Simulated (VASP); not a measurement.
# AlH2 (Fd-3m) in VASP: relaxation of cell and atoms with PBE

Aim: the relaxation of cell and atoms of AlH2 with PBE.

Program: VASP 6.6.1. These are calculated values, not measurements. Logs are shortened: lines on timing, memory, paths and dates and some standing lists are left out, and cuts for length are marked.

## Step 1: The cell of the first run

Symmetry: Fd-3m, No. 227, cubic system. The conventional cell has a = 5.800 Å, b = 5.800 Å, c = 5.800 Å, α = 90.00°, β = 90.00°, γ = 90.00°. Al (site symmetry -43m) has 12 H at 2.40 Å and 4 Al at 2.51 Å within 3.2 Å. H (site symmetry -3m) has 6 H at 2.05 Å and 6 Al at 2.40 Å within 2.7 Å.

The cell was generated, and may not be a known phase.

## Step 2: Relaxation of cell and atoms, PBE

Input file INCAR:

```
SYSTEM = AlH2
PREC = Accurate ; ENCUT = 500
EDIFF = 1E-7 ; ISMEAR = 0
SIGMA = 0.1 ; LREAL = .FALSE.
LASPH = .TRUE. ; NELM = 120
ALGO = Normal ; ISIF = 3
LWAVE = .FALSE. ; LCHARG = .FALSE.
GGA = PE ; IBRION = 2
NSW = 100 ; EDIFFG = -0.01
GGA_COMPAT = .FALSE. ; NELMIN = 4
```

Input file KPOINTS:

```
Automatic mesh
0
G
  12 12 12
  0 0 0
```

Input file POSCAR:

```
AlH2
1.0
    0.0000000000      2.8997599917      2.8997599917
    2.8997599917      0.0000000000      2.8997599917
    2.8997599917      2.8997599917      0.0000000000
Al H
2 4
Direct
    0.0000000000      0.0000000000      0.0000000000
    0.2500000000      0.2500000000      0.2500000000
    0.6250000000      0.6250000000      0.6250000000
    0.1250000000      0.6250000000      0.6250000000
    0.6250000000      0.6250000000      0.1250000000
    0.6250000000      0.1250000000      0.6250000000
```

Potentials or basis: VASP PAW PBE potentials, release 64 (Al, H).

Command:

```
$ cat potpaw_PBE.64/Al/POTCAR potpaw_PBE.64/H/POTCAR > POTCAR
$ mpirun -np 1 vasp_std > vasp.out
```

OUTCAR:

```text
SYSTEM = AlH2
   PREC = Accurate
   ENCUT = 500
   EDIFF = 1E-7
   ISMEAR = 0
   LREAL = .FALSE.
   LASPH = .TRUE.
   NELM = 120
   ISIF = 3
   GGA = PE
   IBRION = 2
   NSW = 100
   EDIFFG = -0.01
   NELMIN = 4

 ion  position               nearest neighbor table
   1  0.000  0.000  0.000-   2 2.51   2 2.51   2 2.51   2 2.51
   2  0.250  0.250  0.250-   1 2.51   1 2.51   1 2.51   1 2.51
   3  0.625  0.625  0.625-
   4  0.125  0.625  0.625-
   5  0.625  0.625  0.125-
   6  0.625  0.125  0.625-

  LATTYP: Found a face centered cubic cell.
 ALAT       =     5.7995199834

  Lattice vectors:

 A1 = (   0.0000000000,   2.8997599917,   2.8997599917)
 A2 = (   2.8997599917,   0.0000000000,   2.8997599917)
 A3 = (   2.8997599917,   2.8997599917,   0.0000000000)

Analysis of symmetry for initial positions (statically):
=====================================================================
 Subroutine PRICEL returns:
 Original cell was already a primitive cell.

 Routine SETGRP: Setting up the symmetry group for a
 face centered cubic supercell.

 Subroutine GETGRP returns: Found 48 space group operations
 (whereof 24 operations were pure point group operations)
 out of a pool of 48 trial point group operations.

The static configuration has the point symmetry T_d .
 The point group associated with its full space group is O_h .

Analysis of symmetry for dynamics (positions and initial velocities):
=====================================================================
 Subroutine PRICEL returns:
 Original cell was already a primitive cell.

 Routine SETGRP: Setting up the symmetry group for a
 face centered cubic supercell.

 Subroutine GETGRP returns: Found 48 space group operations
 (whereof 24 operations were pure point group operations)
 out of a pool of 48 trial point group operations.

The dynamic configuration has the point symmetry T_d .
 The point group associated with its full space group is O_h .

 Subroutine INISYM returns: Found 48 space group operations
 (whereof 24 operations are pure point group operations),
 and found     1 'primitive' translations

----------------------------------------------------------------------------------------

                                     Primitive cell

  volume of cell :      48.7659

  direct lattice vectors                    reciprocal lattice vectors
     0.000000000  2.899759992  2.899759992    -0.172428064  0.172428064  0.172428064
     2.899759992  0.000000000  2.899759992     0.172428064 -0.172428064  0.172428064
     2.899759992  2.899759992  0.000000000     0.172428064  0.172428064 -0.172428064

  length of vectors
     4.100879908  4.100879908  4.100879908     0.298654167  0.298654167  0.298654167

  position of ions in fractional coordinates (direct lattice)
     0.000000000  0.000000000  0.000000000
     0.250000000  0.250000000  0.250000000
     0.625000000  0.625000000  0.625000000
     0.125000000  0.625000000  0.625000000
     0.625000000  0.625000000  0.125000000
     0.625000000  0.125000000  0.625000000

  ion indices of the primitive-cell ions
   primitive index   ion index
                 1           1
                 2           2
                 3           3
                 4           4
                 5           5
                 6           6

----------------------------------------------------------------------------------------

 KPOINTS: Automatic mesh

Automatic generation of k-mesh.
 Grid dimensions read from file:
 generate k-points for:   12   12   12

 Generating k-lattice:

  Cartesian coordinates                     Fractional coordinates (reciprocal lattice)
    -0.014369005  0.014369005  0.014369005     0.083333333  0.000000000  0.000000000
     0.014369005 -0.014369005  0.014369005     0.000000000  0.083333333  0.000000000
     0.014369005  0.014369005 -0.014369005     0.000000000  0.000000000  0.083333333

  Length of vectors
     0.024887847  0.024887847  0.024887847

  Shift w.r.t. Gamma in fractional coordinates (k-lattice)
     0.000000000  0.000000000  0.000000000

 Subroutine IBZKPT returns following result:
 ===========================================

 Found     72 irreducible k-points:

 Following reciprocal coordinates:
            Coordinates               Weight
  0.000000  0.000000  0.000000      1.000000
  0.083333  0.000000  0.000000      8.000000
  0.166667  0.000000  0.000000      8.000000
  0.250000  0.000000  0.000000      8.000000
  0.333333  0.000000  0.000000      8.000000
  0.416667  0.000000  0.000000      8.000000
[... 16 lines left out ...]
  0.500000  0.166667  0.000000     24.000000
 -0.416667  0.166667  0.000000     24.000000
 [... further k-points ...]
   k-points           NKPTS =     72   k-points in BZ     NKDIM =     72   number of bands    NBANDS=      9
   number of dos      NEDOS =    301   number of ions     NIONS =      6
   total plane-waves  NPLWV =  27000
   dimension x,y,z NGX =    30 NGY =   30 NGZ =   30
   dimension x,y,z NGXF=    60 NGYF=   60 NGZF=   60
   ions per type =               2   4
   NGX,Y,Z   is equivalent  to a cutoff of  12.16, 12.16, 12.16 a.u.
   NGXF,Y,Z  is equivalent  to a cutoff of  24.32, 24.32, 24.32 a.u.
 SYSTEM =  AlH2
   PREC   = accura    normal or accurate (medium, high low for compatibility)
   ISTART =      0    job   : 0-new  1-cont  2-samecut
   ICHARG =      2    charge: 1-file 2-atom 10-const
   ISPIN  =      1    spin polarized calculation?
   LNONCOLLINEAR =      F non collinear calculations
   LSORBIT =      F    spin-orbit coupling
   LASPH  =      T    aspherical Exc in radial PAW
   ENCUT  =  500.0 eV  36.75 Ry    6.06 a.u.   7.48  7.48  7.48*2*pi/ulx,y,z
   NELM   =    120;   NELMIN=  4; NELMDL= -5     # of ELM steps
   EDIFF  = 0.1E-06   stopping-criterion for ELM
   LREAL  =      F    real-space projection
   EDIFFG = -.1E-01   stopping-criterion for IOM
   NSW    =    100    number of steps for IOM
   IBRION =      2    ionic relax: 0-MD 1-quasi-New 2-CG
   NFREE  =      1    steps in history (QN), initial steepest desc. (CG)
   ISIF   =      3    stress and relaxation
   ISYM   =      2    0-nonsym 1-usesym 2-fastsym
   POTIM  = 0.5000    time-step for ionic-motion
   TEBEG  =    0.0;   TEEND  =   0.0 temperature during run
   PSTRESS=    0.0 pullay stress
   NELECT =      10.0000    total number of electrons
   NUPDOWN=      -1.0000    fix difference up-down
   EMIN   =  10.00;   EMAX   =-10.00  energy-range for DOS
   EFERMI =   0.00;   METHOD = LEGACY
   ISMEAR =     0;   SIGMA  =   0.10  broadening in eV -4-tet -1-fermi 0-gaus
   EFERMI_NEDOS =   21; number of points for ismear=-14 and -15
   IALGO  =     38    algorithm
   IMIX   =      4    mixing-type and parameters
     AMIX     =   0.40;   BMIX     =  1.00
     AMIX_MAG =   1.60;   BMIX_MAG =  1.00
  volume/ion in A,a.u.               =       8.13        54.85
  Fermi-wavevector in a.u.,A,eV,Ry     =   0.965390  1.824323 12.680327  0.931978
  Thomas-Fermi vector in A             =   2.095103
   LORBIT       =      0    0 simple, 1 ext, 2 COOP (PROOUT), +10 PAW based schemes
   GGA     = PE    functional components
   LHFCALC =     F    Hartree Fock is set to
   AEXX    =    0.0000 exact exchange contribution
   IVDW    =     0    specifies the selected vdW correction
   LEPSILON=     F    determine dielectric tensor
   LRPA    =     F    only Hartree local field effects (RPA)
 conjugate gradient relaxation of ions
 non-spin polarized calculation
 Gauss-broadening in eV      SIGMA  =   0.10
  energy-cutoff  :      500.00
  volume of cell :       48.77
 maximum number of plane-waves:      1258
 NGX is ok and might be reduce to    30

 number of electron      10.0000000 magnetization

 number of electron       9.9999997 magnetization

 Free energy of the ion-electron system (eV)
  ---------------------------------------------------
  ext. energy  EPLUGINS =         0.00000000
  ---------------------------------------------------
  free energy    TOTEN  =       -15.84925843 eV

  energy without entropy =      -15.84065884  energy(sigma->0) =      -15.84495864

 E-fermi :   5.4189     XC(G=0): -10.1052

 val. band max:        5.4069188861   @ k =  -0.2500   0.2500   0.0833
 cond. band min:       5.4389781213   @ k =   0.5000   0.0000   0.0000
 fundamental gap:      0.0320592353
 Fermi energy:         5.4189215578

 k-point     1 :       0.0000    0.0000    0.0000
  band No.  band energies     occupation
      1      -6.2294      2.00000
      2       4.4227      2.00000
      3       4.4227      2.00000
      4       4.4227      2.00000
      5       6.2878      0.00000
      6       7.7249      0.00000
      7       7.7249      0.00000
      8       7.7249      0.00000
      9       8.8426      0.00000

 k-point     2 :       0.0833    0.0000    0.0000
  band No.  band energies     occupation
      1      -6.1394      2.00000
      2       3.7663      2.00000
      3       4.3631      2.00000
      4       4.3631      2.00000
      5       5.8797      0.00000
      6       7.8959      0.00000
      7       7.8959      0.00000
      8       8.4406      0.00000
      9       8.4703      0.00000

 k-point     3 :       0.1667    0.0000    0.0000
  band No.  band energies     occupation
      1      -5.8696      2.00000
      2       2.3556      2.00000
      3       4.2356      2.00000
      4       4.2356      2.00000
      5       5.6194      0.00459
      6       7.4895      0.00000
      7       7.4895      0.00000
      8       8.0774      0.00000
      9       8.6244      0.00000
[... 229 lines left out ...]
 k-point    23 :       0.5000    0.1667    0.0000
  band No.  band energies     occupation
      1      -3.3953      2.00000
      2      -1.9404      2.00000
      3       2.0720      2.00000
      4       3.0538      2.00000
      5       4.0058      2.00000
      6       7.0327      0.00000
      7       7.0351      0.00000
      8       8.1593      0.00000
      9      10.9730      0.00000

 k-point    24 :      -0.4167    0.1667    0.0000
  band No.  band energies     occupation
      1      -3.0972      2.00000
      2      -2.2925      2.00000
      3       1.7294      2.00000
      4       3.3431      2.00000
      5       4.2947      2.00000
      6       6.6359      0.00000
      7       7.0140      0.00000
      8       8.4858      0.00000
      9      11.6300      0.00000

 [... further k-points ...]
[... 5 lines left out ...]
  --------------------------------------------------------------------------------------
  -------------------------------------------------------------------------------------
  Total       -0.0368033     -0.0368033     -0.0368033     -0.0000000      0.0000000     -0.0000000
  in kB       -1.2091530     -1.2091530     -1.2091530     -0.0000000      0.0000000     -0.0000000
  external PRESSURE =      -1.2091530 kB  Pullay stress =       0.0000000 kB

 VOLUME and BASIS-vectors are now :
 -----------------------------------------------------------------------------
  energy-cutoff  :      500.00
  volume of cell :       48.77
      direct lattice vectors                 reciprocal lattice vectors
     0.000000000  2.899759992  2.899759992    -0.172428064  0.172428064  0.172428064
     2.899759992  0.000000000  2.899759992     0.172428064 -0.172428064  0.172428064
     2.899759992  2.899759992  0.000000000     0.172428064  0.172428064 -0.172428064

 POSITION                                       TOTAL-FORCE (eV/Angst)
 -----------------------------------------------------------------------------------
      0.00000      0.00000      0.00000         0.000000     -0.000000     -0.000000
      1.44988      1.44988      1.44988         0.000000      0.000000      0.000000
      3.62470      3.62470      3.62470        -0.000000      0.000000      0.000000
      3.62470      2.17482      2.17482        -0.000000      0.000000      0.000000
      2.17482      2.17482      3.62470        -0.000000      0.000000      0.000000
      2.17482      3.62470      2.17482        -0.000000      0.000000      0.000000
 -----------------------------------------------------------------------------------
    total drift:                               -0.000000      0.000000      0.000000

  FREE ENERGIE OF THE ION-ELECTRON SYSTEM (eV)
  ---------------------------------------------------
  free  energy   TOTEN  =       -15.8492584340 eV

  energy  without entropy=      -15.8406588429  energy(sigma->0) =      -15.84495864

 reached required accuracy - stopping structural energy minimisation
```

Run time: 44 s. Hardware: 1 thread of Intel Xeon 8481C, shared host; peak memory 0.17 GiB.

What came out:

| Property | Result |
| --- | --- |
| Free energy | -15.8493 eV |
| Pressure after relaxing | -0.1 GPa |
| Band gap on the k mesh | zero (bands 5 and 6 overlap by 3.89 eV) |

Final structure:
```
Al H
1.0
     0.00000    2.89976    2.89976
     2.89976    0.00000    2.89976
     2.89976    2.89976    0.00000
Al H
2 4
Direct
  0.00000 0.00000 0.00000
  0.25000 0.25000 0.25000
  0.62500 0.62500 0.62500
  0.12500 0.62500 0.62500
  0.62500 0.62500 0.12500
  0.62500 0.12500 0.62500
```

Caveat: the relaxation stopped at its first step, so nothing moved.

The gap in the log of VASP goes by the Fermi energy; the results here count the filled bands.